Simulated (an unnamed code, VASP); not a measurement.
## Si7Ge in VASP and in the unnamed code

```
CELL_PARAMETERS angstrom
5.46797 0.00000 0.00000
0.00000 5.46797 0.00000
0.00000 0.00000 5.46797
ATOMIC_POSITIONS crystal
Si 0.25243 0.25243 0.30044
Si 0.00000 0.50000 0.54801
Si 0.50000 0.50000 0.04801
Si 0.50000 0.00000 0.54801
Si 0.74757 0.25243 0.79558
Si 0.74757 0.74757 0.30044
Si 0.25243 0.74757 0.79558
Ge 0.00000 0.00000 0.00000
```

Change from the starting cell: all Si atoms moved +0.263 Å, as atom 1 along Cartesian [0 0 1].

Alike in both runs: task single point; functional r2SCAN; k mesh 6 × 6 × 6; occupations gaussian, width 0.05 eV; no spin polarisation.

```csv
,VASP,unnamed code
version,VASP 6.6.1,unnamed code
potentials or method,"VASP PAW PBE potentials, release 64 (Si, Ge_d)","scalar-relativistic, plane waves, PAW"
plane-wave cutoff (eV),520,500
valence electrons in the cell,42,42
```

The unnamed code gave:

* gap on the k mesh at the Fermi level (eV): 0.33
* least direct gap on the mesh (eV): 0.33
* pressure (GPa): 0.7
* traceless stress, the component that is largest in VASP (GPa): -2.61
* rms of the force components (eV/Å): 0.853

**Question.** Which values does VASP return?

**Answer.** gap on the k mesh at the Fermi level (eV): 0.34; least direct gap on the mesh (eV): 0.34; pressure (GPa): 0.5; traceless stress, the component that is largest in VASP (GPa): -2.60; rms of the force components (eV/Å): 0.854.

VASP's potentials were made for PBE, not for r2SCAN. Atom by atom the forces differ by 0.006 eV/Å (rms over components).

Run times:

|  | VASP | unnamed code |
| --- | --- | --- |
| wall time | not given | 19 s |
| run on | 1 core | 2 threads |
| processor | Intel Xeon 8259CL | virtual AMD Turin (Zen 5) |
| launch command | `mpirun -np 1 vasp_std > vasp.out` | `dft run input.yaml --threads 2 --pin off --max-ram 5120MiB --backend cpu --events-out ev --progress --plain --runs-dir out` |

Each time is that of a single run on a host shared with other jobs, which can slow it. A run may also have computed things that aren't shown. The unnamed code was a development build. These times show the scale of the cost.
